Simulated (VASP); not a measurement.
A run of VASP 6.6.1 is set up as follows.

The input INCAR:

```
SYSTEM = Bi
PREC = Accurate
ENCUT = 520
EDIFF = 1E-6
ISMEAR = -1
SIGMA = 0.05
LREAL = .FALSE.
LASPH = .TRUE.
NELM = 60
ALGO = Normal
ISIF = 2
LWAVE = .FALSE.
LCHARG = .FALSE.
GGA = PE
NBANDS = 14
```

Contents of KPOINTS:

```
Automatic mesh
0
G
  16 16 16
  0 0 0
```

The input POSCAR:

```
Bi
1.0
    0.0000000000      2.4935172559      2.4935172559
    2.4935172559      0.0000000000      2.4935172559
    2.4935172559      2.4935172559      0.0000000000
Bi
1
Direct
    0.0000000000      0.0000000000      0.0000000000
```

Potentials or basis: VASP PAW PBE potentials, release 64 (Bi_d).

Launch:

```bash
$ cat potpaw_PBE.64/Bi_d/POTCAR > POTCAR
$ mpirun -np 1 vasp_std > vasp.out
```

Estimate the pressure.

1.3 GPa.

Run time: the PBE single point behind this took 21 s (wall time) on one MPI rank of Intel Xeon 6975P-C (Granite Rapids). The host was shared, so the time is rough.
